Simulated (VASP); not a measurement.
Wanted: the native input for a VASP 6.6.1 run.

| Item | Value |
| --- | --- |
| Task | G0W0 quasiparticle levels |
| Functional | PBE |
| Potentials or basis | VASP PAW PBE potentials, release 64 (Al_GW, P_GW) |
| Cutoff | 500 eV |
| k mesh | 8 × 8 × 8 |
| Occupations | gaussian, width 0.01 eV |
| Spin | no spin polarisation |
| Dipole correction | no |
| GW scheme | G0W0 |
| GW iterations | 1 |
| Cutoff of the response function | 150 |
| Frequency points | 48 |
| Empty bands | 54 |
| Further INCAR settings | ALGO = EVGW0; EDIFF = 1e-08; NBANDS = 58 |

The system is AlP.

```xyz
2
Lattice="0.0000 2.7393 2.7393 2.7393 0.0000 2.7393 2.7393 2.7393 0.0000" Properties=species:S:1:pos:R:3 pbc="T T T"
Al    0.0000    0.0000    0.0000
P     1.3696    1.3696    1.3696
```

One way to write it, as run:

POSCAR

```
AlP
1.0
    0.0000000000      2.7392607946      2.7392607946
    2.7392607946      0.0000000000      2.7392607946
    2.7392607946      2.7392607946      0.0000000000
Al P
1 1
Direct
    0.0000000000      0.0000000000      0.0000000000
    0.2500000000      0.2500000000      0.2500000000
```

INCAR.step1

```
SYSTEM = AlP
PREC = Accurate ; ENCUT = 500
EDIFF = 1E-8 ; ISMEAR = 0
SIGMA = 0.01 ; LREAL = .FALSE.
LASPH = .TRUE. ; NELM = 60
ALGO = Normal ; LWAVE = .TRUE.
LCHARG = .FALSE. ; GGA = PE
```

INCAR.step2

```
SYSTEM = AlP
PREC = Accurate ; ENCUT = 500
EDIFF = 1E-8 ; ISMEAR = 0
SIGMA = 0.01 ; LREAL = .FALSE.
LASPH = .TRUE. ; NELM = 1
ALGO = Exact ; LWAVE = .TRUE.
LCHARG = .FALSE. ; GGA = PE
NBANDS = 58 ; LOPTICS = .TRUE.
ISTART = 1
```

INCAR.step3

```
SYSTEM = AlP
PREC = Accurate ; ENCUT = 500
EDIFF = 1E-8 ; ISMEAR = 0
SIGMA = 0.01 ; LREAL = .FALSE.
LASPH = .TRUE. ; ALGO = EVGW0
LWAVE = .FALSE. ; LCHARG = .FALSE.
GGA = PE ; NELMGW = 1
NBANDS = 58 ; ENCUTGW = 150.0
NOMEGA = 48 ; PRECFOCK = Fast
ISTART = 1 ; NBANDSGW = 12
```

KPOINTS

```
regular mesh
0
G
  8 8 8
  0 0 0
```

Potentials or basis: VASP PAW PBE potentials, release 64 (Al_GW, P_GW).

Command:

```console
$ cat potpaw_PBE.64/Al_GW/POTCAR potpaw_PBE.64/P_GW/POTCAR > POTCAR
$ cp INCAR.step1 INCAR
$ mpirun -np 1 vasp_std > vasp.out
$ cp INCAR.step2 INCAR
$ mpirun -np 1 vasp_std > vasp.out
$ cp INCAR.step3 INCAR
$ mpirun -np 1 vasp_std > vasp.out
```

Results of the run:

* Quasiparticle gap: 2.26 eV
* Least direct quasiparticle gap: 4.11 eV
* Band gap of the starting levels on the mesh: 1.60 eV
* Least direct gap of the starting levels on the mesh: 3.21 eV

Caveat: bands, screening cutoff and mesh are small and nothing is extrapolated, so the quasiparticle values aren't converged.

It took 27 min on 1 thread of Intel Xeon 8259CL, with other jobs on the host, peak memory 1 GiB.
